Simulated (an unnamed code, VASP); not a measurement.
Ta2SiI2 in VASP and in the unnamed code

Contents of INCAR:

```
PREC     = Accurate       # precision mode
ENCUT    = 600            # plane-wave cutoff, eV
EDIFF    = 1E-6           # SCF threshold, eV
ISMEAR   = 0              # smearing method
SIGMA    = 0.1            # smearing width, eV
LREAL    = False          # projectors in reciprocal space
LASPH    = True           # aspherical terms in the spheres
NELM     = 80             # most SCF steps
ALGO     = Normal         # electronic algorithm
ISIF     = 3              # what is computed and relaxed
LWAVE    = False          # write WAVECAR
LCHARG   = False          # write CHGCAR
GGA      = PE             # functional
IBRION   = 2              # ionic algorithm
NSW      = 90             # ionic steps
EDIFFG   = -0.04          # ionic threshold
```

The input KPOINTS:

```
Automatic mesh
0
Gamma
  4 4 4
```

Contents of POSCAR:

```
Ta2SiI2
1.0
    4.8322353000      0.0000000000      0.0000000000
    0.0000000000      4.8322353000      0.0000000000
    0.0000000000      0.0000000000      6.5547849100
Ta Si I
2 1 2
Direct
    0.0000000000      0.5000000000      0.5000000000
    0.5000000000      0.0000000000      0.5000000000
    0.0000000000      0.0000000000      0.0000000000
    0.5000000000      0.5000000000      0.2399999900
    0.5000000000      0.5000000000      0.7600000100
```

Input for the unnamed code:

```yaml
crystal:
  lattice:
    - [4.8322353, 0.0, 0.0]
    - [0.0, 4.8322353, 0.0]
    - [0.0, 0.0, 6.55478491]
  atoms:
    - { symbol: Ta, position: [0.0, 0.5, 0.5] }
    - { symbol: Ta, position: [0.5, 0.0, 0.5] }
    - { symbol: Si, position: [0.0, 0.0, 0.0] }
    - { symbol: I, position: [0.5, 0.5, 0.23999999] }
    - { symbol: I, position: [0.5, 0.5, 0.76000001] }
basis:
  ecutwfc: 420
kpoints:
  mp_grid: { grid: [4, 4, 4] }
hamiltonian:
  xc: pbe
scf:
  occupations: { method: gaussian, width: 0.1 }
  lower_state_search: "off"
output:
  forces: true
  stress: true
  eigenvalues: true
relax:
  adjacent_minimum: "off"
  f_tol: 0.04
  max_steps: 70
  cell: { stress_tol: 0.4 }
```

Change from the starting cell: species swapped into the CeMg2Si2 type (P4/mmm, No. 123).

Alike in both runs: task relaxation of cell and atoms; functional PBE; k mesh 4 × 4 × 4; occupations gaussian, width 0.1 eV; no spin polarisation.

```csv
,VASP,unnamed code
version,VASP 6.6.1,unnamed code
potentials or method,"VASP PAW PBE potentials, release 64 (Ta_pv, Si, I)","scalar-relativistic, plane waves, PAW"
plane-wave cutoff (eV),600,420
valence electrons in the cell,40,64
```

```tsv
	VASP	unnamed code	unnamed code less VASP
gap on the k mesh at the Fermi level, each at its own relaxed structure (eV)	none	none	-
relaxed volume (Å³/atom)	25.80	26.15	+0.345
relaxed length of the cell vector where the two differ most in proportion (Å)	8.742	8.821	+0.0790
```

A gap of «none» marks a metal or a gap that the smearing closes. VASP's potentials hold 40 valence electrons a cell and the unnamed code's 64, so a difference there can come from the potentials and not from the codes.

Neither program's run includes spin-orbit coupling. Noted on VASP's run: the volume moved by over 15 %.

Time and hardware:

|  | VASP | unnamed code |
| --- | --- | --- |
| wall time | not given | 98 s |
| run on | 1 core | 1 thread |
| processor | virtual AMD Turin | Arm Neoverse V2 |
| launch command | `mpirun -np 1 vasp_std > vasp.out` | `dft run input.yaml --threads 1 --pin off --max-ram 2560MiB --backend cpu --events-out ev --progress --plain --runs-dir out` |

Each time is that of a single run on a host shared with other jobs, which can slow it. The unnamed code's time covers its whole relaxation, of 16 steps. The unnamed code was a development build. These times show the scale of the cost.
